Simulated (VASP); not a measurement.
# AlN in VASP: single point with PBE+D3(BJ)

Aim: the single point of AlN with PBE+D3(BJ).

All numbers are computed with VASP 6.6.1; they aren't measurements. Logs are shortened: lines on timing, memory, paths and dates and some standing lists are left out, and cuts for length are marked.

### Step 1. The cell of the first run

The cell holds a slab with vacuum, 16 atoms: a = 6.218 Å, b = 4.978 Å, c = 22.511 Å, α = 90.00°, β = 90.00°, γ = 90.00°.

### Step 2. Single point, PBE+D3(BJ)

Input file INCAR:

```
SYSTEM = AlN
PREC     = Accurate       ! precision mode
ENCUT    = 520            ! plane-wave cutoff, eV
EDIFF    = 1E-6           ! SCF threshold, eV
ISMEAR   = 0              ! smearing method
SIGMA    = 0.05           ! smearing width, eV
LREAL    = .FALSE.        ! projectors in reciprocal space
LASPH    = .TRUE.         ! aspherical terms in the spheres
NELM     = 120            ! most SCF steps
ALGO     = Normal         ! electronic algorithm
ISIF     = 2              ! what is computed and relaxed
LWAVE    = .FALSE.        ! write WAVECAR
LCHARG   = .FALSE.        ! write CHGCAR
LDIPOL   = .TRUE.       
IDIPOL   = 3            
DIPOL    = 0.5 0.5 0.257
GGA      = PE             ! functional
IVDW     = 12             ! dispersion correction
NBANDS   = 46             ! bands
GGA_COMPAT= .FALSE.      
NELMDL   = -8
```

Input file KPOINTS:

```
Automatic mesh
0
G
  5 6 1
  0 0 0
```

Input file POSCAR:

```
AlN
1.0
    6.2178778036      0.0000000000      0.0000000000
    0.0000000000      4.9778061990      0.0000000000
    0.0000000000      0.0000000000     22.5112415694
Al N
8 8
Direct
    0.0000000000      0.9984444692      0.1776889999
    0.5000000000      0.9984444692      0.1776889999
    0.2500000000      0.4984444692      0.2175567856
    0.7500000000      0.4984444692      0.2175567856
    0.2500000000      0.9927115318      0.3022344925
    0.7500000000      0.9927115318      0.3022344925
    0.0000000000      0.4640676857      0.3273535400
    0.5000000000      0.4640676857      0.3273535400
    0.0000000000      0.6165555308      0.1776889999
    0.5000000000      0.6165555308      0.1776889999
    0.2500000000      0.1165555308      0.2175567856
    0.7500000000      0.1165555308      0.2175567856
    0.2500000000      0.6144481549      0.3009744962
    0.7500000000      0.6144481549      0.3009744962
    0.0000000000      0.1109285716      0.3358873630
    0.5000000000      0.1109285716      0.3358873630
```

Potentials or basis: VASP PAW PBE potentials, release 64 (Al, N).

Command:

```bash
cat potpaw_PBE.64/Al/POTCAR potpaw_PBE.64/N/POTCAR > POTCAR
mpirun -np 1 vasp_std > vasp.out
```

OUTCAR:

```text
SYSTEM = AlN
   PREC = Accurate
   ENCUT = 520
   EDIFF = 1E-6
   ISMEAR = 0
   LREAL = .FALSE.
   LASPH = .TRUE.
   NELM = 120
   ISIF = 2
   GGA = PE
   IVDW = 12
   NELMDL = -8
 IVDW          = 12

 ion  position               nearest neighbor table
   1  0.000  0.998  0.178-  11 1.89  12 1.89   9 1.90   4 3.07   3 3.07   3 3.07   4 3.07   2 3.11
                             2 3.11   5 3.21   6 3.21
   2  0.500  0.998  0.178-  11 1.89  12 1.89  10 1.90   4 3.07   3 3.07   3 3.07   4 3.07   1 3.11
                             1 3.11   5 3.21   6 3.21
   3  0.250  0.498  0.218-   9 1.89  10 1.89  11 1.90  13 1.96   7 2.92   8 2.92   1 3.07   2 3.07
                             1 3.07   2 3.07   4 3.11   4 3.11   5 3.11   5 3.16
   4  0.750  0.498  0.218-   9 1.89  10 1.89  12 1.90  14 1.96   7 2.92   8 2.92   1 3.07   2 3.07
                             1 3.07   2 3.07   3 3.11   3 3.11   6 3.11   6 3.16
   5  0.250  0.993  0.302-  15 1.83  16 1.83  13 1.88  11 2.00   7 2.87   8 2.87   7 3.11   8 3.11
                             6 3.11   6 3.11   3 3.11   3 3.16   2 3.21   1 3.21
   6  0.750  0.993  0.302-  15 1.83  16 1.83  14 1.88  12 2.00   7 2.87   8 2.87   7 3.11   8 3.11
                             5 3.11   5 3.11   4 3.11   4 3.16   2 3.21   1 3.21
   7  0.000  0.464  0.327-  15 1.77  14 1.82  13 1.82   6 2.87   5 2.87   4 2.92   3 2.92   6 3.11
                             5 3.11   8 3.11   8 3.11
   8  0.500  0.464  0.327-  16 1.77  14 1.82  13 1.82   6 2.87   5 2.87   4 2.92   3 2.92   6 3.11
                             5 3.11   7 3.11   7 3.11
   9  0.000  0.617  0.178-   3 1.89   4 1.89   1 1.90
[... 15 lines left out ...]
 A1 = (   0.0000000000,  -4.9778061990,   0.0000000000)
 A2 = (   6.2178778036,   0.0000000000,   0.0000000000)
 A3 = (   0.0000000000,   0.0000000000,  22.5112415694)

Analysis of symmetry for initial positions (statically):
=====================================================================
 Subroutine PRICEL returns following result:

  LATTYP: Found a simple orthorhombic cell.
 ALAT       =     3.1089389018
 B/A-ratio  =     1.6011270585
 C/A-ratio  =     7.2408118269

  Lattice vectors:

 A1 = (   3.1089389018,   0.0000000000,   0.0000000000)
 A2 = (   0.0000000000,   4.9778061990,   0.0000000000)
 A3 = (   0.0000000000,   0.0000000000,  22.5112415694)

   2 primitive cells build up your supercell.

 Routine SETGRP: Setting up the symmetry group for a
 simple orthorhombic supercell.

 Subroutine GETGRP returns: Found  2 space group operations
 (whereof  2 operations were pure point group operations)
 out of a pool of  8 trial point group operations.

The static configuration has the point symmetry C_1h.

Analysis of symmetry for dynamics (positions and initial velocities):
=====================================================================
 Subroutine PRICEL returns following result:

  LATTYP: Found a simple orthorhombic cell.
 ALAT       =     3.1089389018
 B/A-ratio  =     1.6011270585
 C/A-ratio  =     7.2408118269

  Lattice vectors:

 A1 = (   3.1089389018,   0.0000000000,   0.0000000000)
 A2 = (   0.0000000000,   4.9778061990,   0.0000000000)
 A3 = (   0.0000000000,   0.0000000000,  22.5112415694)

   2 primitive cells build up your supercell.

 Routine SETGRP: Setting up the symmetry group for a
 simple orthorhombic supercell.

 Subroutine GETGRP returns: Found  2 space group operations
 (whereof  2 operations were pure point group operations)
 out of a pool of  8 trial point group operations.

The dynamic configuration has the point symmetry C_1h.

 Subroutine INISYM returns: Found  2 space group operations
 (whereof  2 operations are pure point group operations),
 and found     2 'primitive' translations

----------------------------------------------------------------------------------------

                                     Primitive cell

  volume of cell :     348.3771

  direct lattice vectors                    reciprocal lattice vectors
     3.108938902  0.000000000  0.000000000     0.321653153  0.000000000  0.000000000
     0.000000000  4.977806199  0.000000000     0.000000000  0.200891710  0.000000000
     0.000000000  0.000000000 22.511241569     0.000000000  0.000000000  0.044422250

[... 35 lines left out ...]
     0.032165315  0.000000000  0.000000000     0.200000000  0.000000000  0.000000000
     0.000000000  0.033481952  0.000000000     0.000000000  0.166666667  0.000000000
     0.000000000  0.000000000  0.044422250     0.000000000  0.000000000  1.000000000

  Length of vectors
     0.032165315  0.033481952  0.044422250

  Shift w.r.t. Gamma in fractional coordinates (k-lattice)
     0.000000000  0.000000000  0.000000000

 Subroutine IBZKPT returns following result:
 ===========================================

 Found     12 irreducible k-points:

 Following reciprocal coordinates:
            Coordinates               Weight
  0.000000  0.000000  0.000000      1.000000
  0.200000  0.000000  0.000000      2.000000
  0.400000  0.000000  0.000000      2.000000
  0.000000  0.166667  0.000000      2.000000
  0.200000  0.166667  0.000000      4.000000
  0.400000  0.166667  0.000000      4.000000
  0.000000  0.333333  0.000000      2.000000
  0.200000  0.333333  0.000000      4.000000
  0.400000  0.333333  0.000000      4.000000
  0.000000  0.500000  0.000000      1.000000
  0.200000  0.500000  0.000000      2.000000
  0.400000  0.500000  0.000000      2.000000
   k-points           NKPTS =     12   k-points in BZ     NKDIM =     12   number of bands    NBANDS=     46
   number of dos      NEDOS =    301   number of ions     NIONS =     16
   total plane-waves  NPLWV = 322560
   dimension x,y,z NGX =    48 NGY =   40 NGZ =  168
   dimension x,y,z NGXF=    96 NGYF=   80 NGZF=  336
   ions per type =               8   8
   NGX,Y,Z   is equivalent  to a cutoff of  12.83, 13.36, 12.41 a.u.
   NGXF,Y,Z  is equivalent  to a cutoff of  25.67, 26.72, 24.81 a.u.
 SYSTEM =  AlN
   PREC   = accura    normal or accurate (medium, high low for compatibility)
   ISTART =      0    job   : 0-new  1-cont  2-samecut
   ICHARG =      2    charge: 1-file 2-atom 10-const
   ISPIN  =      1    spin polarized calculation?
   LNONCOLLINEAR =      F non collinear calculations
   LSORBIT =      F    spin-orbit coupling
   LASPH  =      T    aspherical Exc in radial PAW
   ENCUT  =  520.0 eV  38.22 Ry    6.18 a.u.  11.56  9.26 41.86*2*pi/ulx,y,z
   NELM   =    120;   NELMIN=  2; NELMDL= -8     # of ELM steps
   EDIFF  = 0.1E-05   stopping-criterion for ELM
   LREAL  =      F    real-space projection
   EDIFFG = 0.1E-04   stopping-criterion for IOM
   NSW    =      0    number of steps for IOM
   IBRION =     -1    ionic relax: 0-MD 1-quasi-New 2-CG
   NFREE  =      0    steps in history (QN), initial steepest desc. (CG)
   ISIF   =      2    stress and relaxation
   ISYM   =      2    0-nonsym 1-usesym 2-fastsym
   POTIM  = 0.5000    time-step for ionic-motion
   TEBEG  =    0.0;   TEEND  =   0.0 temperature during run
   PSTRESS=    0.0 pullay stress
   NELECT =      64.0000    total number of electrons
   NUPDOWN=      -1.0000    fix difference up-down
   EMIN   =  10.00;   EMAX   =-10.00  energy-range for DOS
   EFERMI =   0.00;   METHOD = LEGACY
   ISMEAR =     0;   SIGMA  =   0.05  broadening in eV -4-tet -1-fermi 0-gaus
   EFERMI_NEDOS =   21; number of points for ismear=-14 and -15
   IALGO  =     38    algorithm
   IMIX   =      4    mixing-type and parameters
     AMIX     =   0.40;   BMIX     =  1.00
     AMIX_MAG =   1.60;   BMIX_MAG =  1.00
  volume/ion in A,a.u.               =      43.55       293.87
  Fermi-wavevector in a.u.,A,eV,Ry     =   0.738655  1.395855  7.423490  0.545611
  Thomas-Fermi vector in A             =   1.832630
   LORBIT       =      0    0 simple, 1 ext, 2 COOP (PROOUT), +10 PAW based schemes
   GGA     = PE    functional components
   LHFCALC =     F    Hartree Fock is set to
   AEXX    =    0.0000 exact exchange contribution
   IVDW    =    12    specifies the selected vdW correction
   LEPSILON=     F    determine dielectric tensor
   LRPA    =     F    only Hartree local field effects (RPA)
 non-spin polarized calculation
 Gauss-broadening in eV      SIGMA  =   0.05
  energy-cutoff  :      520.00
  volume of cell :      696.75
 maximum number of plane-waves:     18803
 NGX is ok and might be reduce to    48

 dipolmoment           0.000000      0.000000     -0.000001 electrons x Angstroem

 number of electron      63.9999996 magnetization

 dipolmoment           0.000000      0.000000      0.051849 electrons x Angstroem

 Free energy of the ion-electron system (eV)
  ---------------------------------------------------
  ext. energy  EPLUGINS =         0.00000000
  ---------------------------------------------------
  free energy    TOTEN  =      -110.04092267 eV

  energy without entropy =     -110.04092267  energy(sigma->0) =     -110.04092267

 E-fermi :  -1.9929     XC(G=0):  -3.3369

 val. band max:       -2.2678350193   @ k =   0.0000   0.5000   0.0000
 cond. band min:      -0.8414813089   @ k =   0.0000   0.0000   0.0000
 fundamental gap:      1.4263537104
 Fermi energy:        -1.9929347094

 k-point     1 :       0.0000    0.0000    0.0000
  band No.  band energies     occupation
      1     -17.5816      2.00000
      2     -16.4202      2.00000
      3     -16.3990      2.00000
      4     -15.5489      2.00000
      5     -15.1384      2.00000
      6     -14.8209      2.00000
[... 553 lines left out ...]
     43       4.4581      0.00000
     44       4.5448      0.00000
 [bands above 44 left out]

------------------------ aborting loop because EDIFF is reached ----------------------------------------

 vacuum level on the upper side and lower side of the slab       (xc-potential included)         0.059        -0.233

 Edisp (eV)   -2.70215

 E8    (eV) :    -1.1083

  FORCE on cell =-STRESS in cart. coord.  units (eV):
  Direction    XX          YY          ZZ          XY          YZ          ZX
  --------------------------------------------------------------------------------------
  -------------------------------------------------------------------------------------
  Total       5.55159    -3.69829    -5.32354     0.00000     1.60799     0.00000
  in kB      12.76581    -8.50417   -12.24140     0.00000     3.69754     0.00000
  external pressure =       -2.66 kB  Pullay stress =        0.00 kB

 VOLUME and BASIS-vectors are now :
 -----------------------------------------------------------------------------
  energy-cutoff  :      520.00
  volume of cell :      696.75
      direct lattice vectors                 reciprocal lattice vectors
     6.217877804  0.000000000  0.000000000     0.160826576  0.000000000  0.000000000
     0.000000000  4.977806199  0.000000000     0.000000000  0.200891710  0.000000000
     0.000000000  0.000000000 22.511241569     0.000000000  0.000000000  0.044422250

 POSITION                                       TOTAL-FORCE (eV/Angst)
 -----------------------------------------------------------------------------------
      0.00000      4.97006      4.00000         0.000000     -1.586638      2.229298
      3.10894      4.97006      4.00000         0.000000     -1.586638      2.229298
      1.55447      2.48116      4.89747         0.000000      0.809936     -1.850116
      4.66341      2.48116      4.89747         0.000000      0.809936     -1.850116
      1.55447      4.94153      6.80367         0.000000     -0.022037     -0.009159
      4.66341      4.94153      6.80367         0.000000     -0.022037     -0.009159
[... 8 lines left out ...]
      0.00000      0.55218      7.56124         0.000000     -0.006280      0.000383
      3.10894      0.55218      7.56124         0.000000     -0.006280      0.000383
 -----------------------------------------------------------------------------------
    total drift:                                0.000000      0.000006      0.000231

  FREE ENERGIE OF THE ION-ELECTRON SYSTEM (eV)
  ---------------------------------------------------
  free  energy   TOTEN  =      -112.7430749387 eV

  energy  without entropy=     -112.7430749387  energy(sigma->0) =     -112.74307494

 vacuum level on the upper side and lower side of the slab         2.909         2.610
```

It took 32 min on 1 thread of Oxide Virtual Turin-like, shared host; peak memory 0.77 GiB.

Results:

- Free energy: -112.7431 eV
- Largest force: 2.736 eV/Å
- Band gap on the k mesh: 1.43 eV
- Dispersion energy per atom: -0.169 eV

Forces in eV/Å, atoms in the order of the input:
```
Al   0.000 -1.587  2.229
Al   0.000 -1.587  2.229
Al   0.000  0.810 -1.850
Al   0.000  0.810 -1.850
Al   0.000 -0.022 -0.009
Al   0.000 -0.022 -0.009
Al   0.000  0.003  0.000
Al   0.000  0.003  0.000
N    0.000  0.684  0.643
N    0.000  0.684  0.643
N    0.000  0.094 -1.004
N    0.000  0.094 -1.004
N    0.000  0.025 -0.009
N    0.000  0.025 -0.009
N    0.000 -0.006  0.000
N    0.000 -0.006  0.000
```

Levels at points of the mesh, in eV from the valence-band top:
| k point | band 28 | band 29 | band 30 | band 31 | band 32 | band 33 | band 34 | band 35 | band 36 | band 37 |
| --- | --- | --- | --- | --- | --- | --- | --- | --- | --- | --- |
| (0.00, 0.00, 0.00) | -0.72 | -0.69 | -0.25 | -0.07 | -0.01 | 1.43 | 3.02 | 3.08 | 4.12 | 4.79 |
| (0.00, 0.50, 0.00) | -0.72 | -0.47 | -0.39 | -0.26 | 0.00 | 1.92 | 3.09 | 3.21 | 3.88 | 4.94 |
